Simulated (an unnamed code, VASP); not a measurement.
## Cs in VASP and in the unnamed code

```
Cs
1.0
     0.00000    3.80699    3.80699
     3.80699    0.00000    3.80699
     3.80699    3.80699    0.00000
Cs
1
Cartesian
  0.0000 0.0000 0.0000
```

Alike in both runs: task single point; functional PBEsol; k mesh 10 × 10 × 10; occupations gaussian, width 0.05 eV; no spin polarisation.

|  | VASP | unnamed code |
| --- | --- | --- |
| version | VASP 6.6.1 | unnamed code |
| potentials or method | VASP PAW PBE potentials, release 64 (Cs_sv) | scalar-relativistic, plane waves, PAW |
| plane-wave cutoff (eV) | 500 | 420 |
| valence electrons in the cell | 9 | 9 |

```tsv
	VASP	unnamed code	unnamed code less VASP
gap on the k mesh at the Fermi level (eV)	none	none	-
pressure (GPa)	0.0	0.0	+0.01
```

VASP's potentials were made for PBE, not for PBEsol. A gap of «none» marks a metal or a gap that the smearing closes.

Spin-orbit coupling is off throughout.

Run times:

- unnamed code: 4.7 s of wall time on 1 thread of an Arm Neoverse N1, started by `dft run input.yaml --threads 1 --pin off --max-ram 2560MiB --backend cpu --events-out ev --progress --plain --runs-dir out`.

Each time is that of a single run on a host shared with other jobs, which can slow it. A run may also have computed things that aren't shown. The unnamed code was a development build.
